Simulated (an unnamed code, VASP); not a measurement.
# CdSiN2 in VASP and in the unnamed code

File INCAR:

```
SYSTEM = CdSiN2
PREC     = Accurate       ! precision mode
ENCUT    = 600            ! plane-wave cutoff, eV
EDIFF    = 1E-6           ! SCF threshold, eV
ISMEAR   = -1             ! smearing method
SIGMA    = 0.02           ! smearing width, eV
LREAL    = .False.        ! projectors in reciprocal space
LASPH    = .True.         ! aspherical terms in the spheres
NELM     = 120            ! most SCF steps
ALGO     = Normal         ! electronic algorithm
ISIF     = 2              ! what is computed and relaxed
LWAVE    = .False.        ! write WAVECAR
LCHARG   = .True.         ! write CHGCAR
GGA      = PE             ! functional
LELF     = .True.         ! ELF
LVHAR    = .True.       
NBANDS   = 21             ! bands
GGA_COMPAT= .False.
```

Contents of KPOINTS:

```
Automatic mesh
0
Gamma
  12 12 4
  0 0 0
```

The input POSCAR:

```
CdSiN2
1.0
    3.1640829258      0.0000000000      0.0000000000
   -1.5820414629      2.7401761935      0.0000000000
    0.0000000000      0.0000000000      5.8307572186
Cd Si N
1 1 2
Direct
    0.3333333333      0.6666666667      0.0069028054
    0.6666666667      0.3333333333      0.5254586258
    0.3333333333      0.6666666667      0.4120683588
    0.6666666667      0.3333333333      0.8055702100
```

Input for the unnamed code:

```yaml
crystal:
  lattice:
    - [3.1640829258, 0.0, 0.0]
    - [-1.5820414629, 2.7401761935, 0.0]
    - [0.0, 0.0, 5.8307572186]
  atoms:
    - { symbol: Cd, position: [0.3333333333, 0.6666666667, 0.0069028054] }
    - { symbol: Si, position: [0.6666666667, 0.3333333333, 0.5254586258] }
    - { symbol: "N", position: [0.3333333333, 0.6666666667, 0.4120683588] }
    - { symbol: "N", position: [0.6666666667, 0.3333333333, 0.80557021] }
kpoints:
  mp_grid: { grid: [12, 12, 4] }
  band_path:
    path:
      - [0.0, 0.0, 0.0]
      - [0.5, 0.0, 0.0]
      - [0.3333333333, 0.3333333333, 0.0]
      - [0.0, 0.0, 0.5]
      - [0.5, 0.0, 0.5]
      - [0.3333333333, 0.3333333333, 0.5]
      - [0.0, 0.0, -0.010417]
      - [0.0, 0.0, 0.165771]
    npoints: 1
hamiltonian:
  xc: pbe
scf:
  occupations: { method: fermi_dirac, width: 0.02 }
  n_extra_bands: 5
output:
  forces: true
  stress: true
  eigenvalues: true
```

Change from the starting cell: hydrostatic strain +1.5%.

Alike in both runs: task single point; functional PBE; k mesh 12 × 12 × 4; occupations fermi-dirac, width 0.02 eV; no spin polarisation.

```csv
,VASP,unnamed code
version,VASP 6.6.1,unnamed code
potentials or method,"VASP PAW PBE potentials, release 64 (Cd, Si, N)","plane waves, PAW"
plane-wave cutoff (eV),600,420
valence electrons in the cell,26,34
```

The unnamed code gave:

* pressure (GPa): -1.8
* traceless stress, the component that is largest in VASP (GPa): -0.12
* rms of the force components (eV/Å): 0.132

Estimate VASP's values.

pressure (GPa): -1.0; traceless stress, the component that is largest in VASP (GPa): -0.20; rms of the force components (eV/Å): 0.128.

Atom by atom the forces differ by 0.056 eV/Å (rms over components). With one functional, cell and mesh, what is left measures potentials, basis and numerics. VASP's potentials hold 26 valence electrons a cell and the unnamed code's 34, so a difference there can come from the potentials and not from the codes.

Run times:

|  | VASP | unnamed code |
| --- | --- | --- |
| wall time | not given | 6.2 s |
| run on | 1 core | 4 threads |
| processor | Intel Xeon 8259CL | Intel Xeon at 2.5 GHz (Skylake/Cascade Lake) |
| launch command | `mpirun -np 1 vasp_std > vasp.out` | `dft run input.yaml --threads 4 --pin off --max-ram 4608MiB --backend cpu --events-out ev --progress --plain --runs-dir out` |

Each time is that of a single run on a shared host, so it is rough. A run may also have computed things that aren't shown. The unnamed code was a development build.
